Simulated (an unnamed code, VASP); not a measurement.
Two plane-wave programs on Ti5Si3

POSCAR

```
Ti5Si3
1.0
    7.4650001562      0.0000000000      0.0000000000
   -3.7325000781      6.4648797745      0.0000000000
    0.0000000000      0.0000000000      5.1620000000
Ti Si
10 6
Direct
    0.3333333333      0.6666666667      0.0000000000
    0.6666666667      0.3333333333      0.5000000000
    0.6666666667      0.3333333333      0.0000000000
    0.3333333333      0.6666666667      0.5000000000
    0.2506794092      0.0000000000      0.2500000000
    0.2506794092      0.2506794092      0.7500000000
    0.0000000000      0.2506794092      0.2500000000
    0.7493205908      0.0000000000      0.7500000000
    0.7493205908      0.7493205908      0.2500000000
    0.0000000000      0.7493205908      0.7500000000
    0.6082690850      0.0000000000      0.2500000000
    0.6082690850      0.6082690850      0.7500000000
    0.0000000000      0.6082690850      0.2500000000
    0.3917309150      0.0000000000      0.7500000000
    0.3917309150      0.3917309150      0.2500000000
    0.0000000000      0.3917309150      0.7500000000
```

File INCAR.step1:

```
ALGO = Normal ; EDIFF = 1E-4
ENCUT = 520 ; GGA = PE
ISMEAR = -1 ; LASPH = True
LCHARG = False ; LREAL = Auto
LWAVE = True ; NBANDS = 86
NELM = 80 ; PREC = Accurate
SIGMA = 0.05
```

The input INCAR.step2:

```
ALGO = Normal ; EDIFF = 1E-8
ENCUT = 520 ; ISIF = 2
ISMEAR = -1 ; ISTART = 1
LASPH = True ; LCHARG = False
LEFG = True ; LMIXTAU = True
LREAL = Auto ; LWAVE = False
METAGGA = R2SCAN ; NBANDS = 86
NELM = 80 ; PREC = Accurate
SIGMA = 0.05
```

The input KPOINTS:

```
k-points
0
Gamma
  5 5 7
```

Input for the unnamed code:

```yaml
crystal:
  lattice:
    - [7.4650001562, 0.0, 0.0]
    - [-3.7325000781, 6.4648797745, 0.0]
    - [0.0, 0.0, 5.162]
  atoms:
    - { symbol: Ti, position: [0.3333333333, 0.6666666667, 0.0] }
    - { symbol: Ti, position: [0.6666666667, 0.3333333333, 0.5] }
    - { symbol: Ti, position: [0.6666666667, 0.3333333333, 0.0] }
    - { symbol: Ti, position: [0.3333333333, 0.6666666667, 0.5] }
    - { symbol: Ti, position: [0.2506794092, 0.0, 0.25] }
    - { symbol: Ti, position: [0.2506794092, 0.2506794092, 0.75] }
    - { symbol: Ti, position: [0.0, 0.2506794092, 0.25] }
    - { symbol: Ti, position: [0.7493205908, 0.0, 0.75] }
    - { symbol: Ti, position: [0.7493205908, 0.7493205908, 0.25] }
    - { symbol: Ti, position: [0.0, 0.7493205908, 0.75] }
    - { symbol: Si, position: [0.608269085, 0.0, 0.25] }
    - { symbol: Si, position: [0.608269085, 0.608269085, 0.75] }
    - { symbol: Si, position: [0.0, 0.608269085, 0.25] }
    - { symbol: Si, position: [0.391730915, 0.0, 0.75] }
    - { symbol: Si, position: [0.391730915, 0.391730915, 0.25] }
    - { symbol: Si, position: [0.0, 0.391730915, 0.75] }
kpoints:
  mp_grid: { grid: [5, 5, 7] }
scf:
  occupations: { method: fermi_dirac, width: 0.05 }
hamiltonian:
  xc: r2scan
  pseudopotentials: { kind: paw, frozen_core: stored }
output:
  forces: true
  stress: true
  populations: true
  efg: { quadrupole_moments_barn: { Ti: 0.247 } }
```

Alike in both runs: task electric field gradients; functional r2SCAN; k mesh 5 × 5 × 7; occupations fermi-dirac, width 0.05 eV; no spin polarisation.

|  | VASP | unnamed code |
| --- | --- | --- |
| version | VASP 6.6.1 | unnamed code |
| potentials or method | VASP PAW PBE potentials, release 64 (Ti_sv, Si) | plane-wave PAW, scalar-relativistic |
| plane-wave cutoff (eV) | 520 | 500 |
| valence electrons in the cell | 144 | 144 |

```tsv
	VASP	unnamed code	unnamed code less VASP
pressure (GPa)	-1.7	-2.2	-0.52
traceless stress, the component that is largest in VASP (GPa)	-0.95	-0.87	+0.077
rms of the force components (eV/Å)	0.016	0.019	+0.0030
size of Vzz on the site where it differs most (V/Å²)	9.4	11.1	+1.67
```

VASP's potentials were made for PBE, not for r2SCAN. Atom by atom the forces differ by 0.003 eV/Å (rms over components).

How long it took:

- unnamed code: 70 s of wall time on 1 thread of an Intel Xeon Platinum 8488C (Sapphire Rapids), started by `dft run input.yaml --threads 1 --pin off --max-ram 3072MiB --backend cpu --events-out ev --progress --plain --runs-dir out`.

Each time is that of a single run on a shared host, so it is rough. A run may also have computed things that aren't shown. The unnamed code was a development build.
